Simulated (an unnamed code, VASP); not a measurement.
## One calculation of Ru, two programs

```
Ru
1.0
     4.26717    0.00000    0.00000
    -2.13358    3.69547    0.00000
     0.00000    0.00000    2.68385
Ru
3
Direct
  0.00000 0.00000 0.00000
  0.33333 0.66667 0.50000
  0.66667 0.33333 0.50000
```

Alike in both runs: functional PBE; k mesh 12 × 12 × 16; occupations gaussian, width 0.1 eV; no spin polarisation.

The unnamed code relaxed the structure, and its values are those at the end. VASP's run is a single point on that final structure, the one shown.

|  | VASP | unnamed code |
| --- | --- | --- |
| version | VASP 6.6.1 | unnamed code |
| potentials or method | VASP PAW PBE potentials, release 64 (Ru_pv) | scalar-relativistic, plane waves, PAW |
| plane-wave cutoff (eV) | 520 | 420 |
| valence electrons in the cell | 42 | 48 |

```csv
,VASP,unnamed code,unnamed code less VASP
gap on the k mesh at the Fermi level (eV),none,none,-
pressure (GPa),0.0,0.0,0.00
```

A gap of «none» marks a metal or a gap that the smearing closes. With one functional, cell and mesh, what is left measures potentials, basis and numerics. VASP's potentials hold 42 valence electrons a cell and the unnamed code's 48, so a difference there can come from the potentials and not from the codes.

How long it took:

- unnamed code: 54 s of wall time on 1 thread of an Arm Neoverse V2, started by `dft run input.yaml --threads 1 --pin off --max-ram 2560MiB --backend cpu --events-out ev --progress --plain --runs-dir out`.

Each time is that of a single run on a host shared with other jobs, which can slow it. The unnamed code's time covers its whole relaxation, of 5 steps. The unnamed code was a development build. These times show the scale of the cost.
